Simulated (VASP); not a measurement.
Runs of VASP 6.6.1 on Y. The structure is that of space group Fm-3m (No. 225), or close to it. The cells are those of the table. 

```csv
task,cell,gap on the mesh (eV),pressure (GPa)
single point,"a = 3.551 Å, angles 60.0°, 1 atom",none,(a)
electric field gradients,"a = 3.610 Å, angles 60.0°, 1 atom",none,-1.1
single point,"a = 3.581 Å, angles 60.0°, 1 atom",none,-0.2
single point,"a = 3.520 Å, angles 60.0°, 1 atom",none,2.0
electric field gradients,"a = 3.520 Å, angles 60.0°, 1 atom",none,2.0
```

Alike in all rows: level PBE; potentials or basis VASP PAW PBE potentials, release 64 (Y_sv); no spin polarisation; k mesh 12 × 12 × 12; cutoff (eV) 520; smearing fermi-dirac 0.03 eV.

Problem. Estimate the missing entries.

Solution. (a) 0.9.

A k mesh can miss the band edges, and the runs leave out spin-orbit coupling on Y.

A gap of «none» marks levels without a gap at the run's occupations.

Cost: 5 timed runs behind this took 23 to 29 s of wall time each (median 25 s), on one MPI rank of Intel Xeon Platinum 8259CL (Skylake/Cascade Lake). Launch command: `mpirun -np 1 vasp_std > vasp.out`. The hosts were shared with other jobs.
